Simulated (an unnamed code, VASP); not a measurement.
## Ca: VASP beside the unnamed code

```xyz
3
Lattice="6.3344 0.0000 0.0000 -3.1672 5.4857 0.0000 0.0000 0.0000 3.7644" Properties=species:S:1:pos:R:3 pbc="T T T"
Ca    0.0000    0.0000    0.0000
Ca    0.0000    3.6572    1.8822
Ca    3.1672    1.8286    1.8822
```

Alike in both runs: functional r2SCAN; k mesh 6 × 6 × 8; occupations fermi-dirac, width 0.1 eV; no spin polarisation.

The unnamed code relaxed the structure, and its values are those at the end. VASP's run is a single point on that final structure, the one shown.

|  | VASP | unnamed code |
| --- | --- | --- |
| version | VASP 6.6.1 | unnamed code |
| potentials or method | VASP PAW PBE potentials, release 64 (Ca_sv) | plane waves (500 eV) with PAW, scalar-relativistic |
| plane-wave cutoff (eV) | 550 | 500 |
| valence electrons in the cell | 30 | 30 |

|  | VASP | unnamed code | unnamed code less VASP |
| --- | --- | --- | --- |
| pressure (GPa) | 0.1 | 0.0 | -0.06 |

VASP's potentials were made for PBE, not for r2SCAN.

Cost of the runs:

- unnamed code: 73 s of wall time on 1 thread of an Intel Xeon Platinum 8259CL (Skylake/Cascade Lake), started by `dft run input.yaml --threads 1 --pin off --max-ram 3584MiB --backend cpu --events-out ev --progress --plain --runs-dir out`.

Each time is that of a single run on a host shared with other jobs, which can slow it. The unnamed code's time covers its whole relaxation, of 4 steps. The unnamed code was a development build. These times show the scale of the cost.
